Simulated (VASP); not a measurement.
Wanted: the native input for a VASP 6.6.1 run.

| Quantity | Value |
| --- | --- |
| Task | single point |
| Functional | PBE |
| Potentials or basis | VASP PAW PBE potentials, release 64 (Al, N) |
| Cutoff | 520 eV |
| k mesh | 9 × 9 × 1 |
| Occupations | gaussian, width 0.02 eV |
| Spin | no spin polarisation |
| Dipole correction | yes |
| Further INCAR settings | ALGO = Normal; EDIFF = 1e-06; NBANDS = 11; NELMDL = -8 |

The structure of AlN lies in POSCAR:

```
AlN
1.0
    3.0820000000      0.0000000000      0.0000000000
   -1.5410000000      2.6690902944      0.0000000000
    0.0000000000      0.0000000000     28.0000000000
Al N
1 1
Direct
    0.3333333333      0.6666666667      0.5178571429
    0.6666666667      0.3333333333      0.4821428571
```

These files were run (other wordings do the same):

INCAR

```
ALGO = Normal ; DIPOL = 0.5 0.5 0.500
EDIFF = 1E-6 ; ENCUT = 520
GGA = PE ; GGA_COMPAT = F
IDIPOL = 3 ; ISIF = 2
ISMEAR = 0 ; LASPH = T
LCHARG = F ; LDIPOL = T
LREAL = F ; LWAVE = F
NBANDS = 11 ; NELM = 120
NELMDL = -8 ; PREC = Accurate
SIGMA = 0.02
```

KPOINTS

```
k-points
0
Gamma
  9 9 1
```

Potentials or basis: VASP PAW PBE potentials, release 64 (Al, N).

Run with:

```sh
$ cat potpaw_PBE.64/Al/POTCAR potpaw_PBE.64/N/POTCAR > POTCAR
$ mpirun -np 1 vasp_std > vasp.out
```

Results of the run:

```yaml
Largest_force: 5.521 eV/Å
Band_gap_on_the_k_mesh: zero (bands 4 and 5 overlap by 0.12 eV)
```

Wall time 83 s on 1 thread of Intel(R) Xeon(R) Platinum 8375C CPU @ 2.90GHz (Ice Lake), with other jobs on the host, peak memory 0.32 GiB.
